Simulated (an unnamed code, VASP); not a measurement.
# One calculation of P, two programs

```
P
1.0
     0.00000    1.95618    1.95618
     1.95618    0.00000    1.95618
     1.95618    1.95618    0.00000
P
1
Direct
  0.00000 0.00000 0.00000
```

Alike in both runs: task single point; functional LDA; k mesh 16 × 16 × 16; occupations fermi-dirac, width 0.1 eV; no spin polarisation.

|  | VASP | unnamed code |
| --- | --- | --- |
| version | VASP 6.6.1 | unnamed code |
| potentials or method | VASP PAW LDA potentials, release 64 (P) | plane waves (420 eV) with PAW, scalar-relativistic |
| plane-wave cutoff (eV) | 520 | 420 |
| valence electrons in the cell | 5 | 5 |

The unnamed code gave:

```
pressure (GPa) : -6.6
```

Q: What did VASP give for the same quantities?

A: Pressure (GPa): -6.7.

The unnamed code warns that its potentials were made for another functional, while VASP's fit it. LDA's correlation is that of Perdew and Zunger in VASP and of Perdew and Wang (1992) in the unnamed code.
